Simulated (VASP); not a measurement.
Input of a VASP 6.6.1 run:

Contents of POSCAR:

```
AlGa2N3
1.0
    3.1504392091      0.0000000000      0.0000000000
   -1.5752196045      2.7283603882      0.0000000000
    0.0000000000      0.0000000000      7.7181676089
Al N Ga
1 3 2
Direct
    0.0000000000      0.0000000000     -0.0002635911
    0.0000000000      0.0000000000      0.2439063080
    0.3333333333      0.6666666667      0.5830158192
    0.6666666667      0.3333333333      0.9230931729
    0.3333333333      0.6666666667      0.3310472481
    0.6666666667      0.3333333333      0.6692010429
```

The input INCAR.step1:

```
SYSTEM = AlGa2N3
PREC = Accurate
ENCUT = 520
ISMEAR = 0
SIGMA = 0.02
LREAL = .False.
LASPH = .True.
NELM = 80
NBANDS = 31
GGA = PE
ALGO = Normal
EDIFF = 1E-4
LWAVE = .True.
LCHARG = .False.
```

INCAR.step2

```
SYSTEM = AlGa2N3
PREC = Accurate
ENCUT = 520
EDIFF = 1E-7
ISMEAR = 0
SIGMA = 0.02
LREAL = .False.
LASPH = .True.
NELM = 80
ALGO = Normal
ISIF = 2
LWAVE = .False.
LCHARG = .True.
METAGGA = R2SCAN
LMIXTAU = .True.
LELF = .True.
LVHAR = .True.
NBANDS = 31
ISTART = 1
```

The input KPOINTS:

```
regular mesh
0
Gamma
  12 12 4
  0 0 0
```

Potentials or basis: VASP PAW PBE potentials, release 64 (Al, N, Ga_d).

Launch:

```console
$ cat potpaw_PBE.64/Al/POTCAR potpaw_PBE.64/N/POTCAR potpaw_PBE.64/Ga_d/POTCAR > POTCAR
$ cp INCAR.step1 INCAR
$ mpirun -np 1 vasp_std > vasp.out
$ cp INCAR.step2 INCAR
$ mpirun -np 1 vasp_std > vasp.out
```

(1) What does it give for the band gap on the k mesh?

(2) What does it give for the pressure?

Answers

(1) 2.81 eV.

(2) 0.7 GPa.

Caveat: the PAW data sets were made with another functional, which shifts forces and pressure a little.

Cost: the r2SCAN single point behind this (6 atoms in its input) took 16 min of wall time on one MPI rank of Intel Xeon 8259CL. The host was shared with other jobs, which can slow a run.
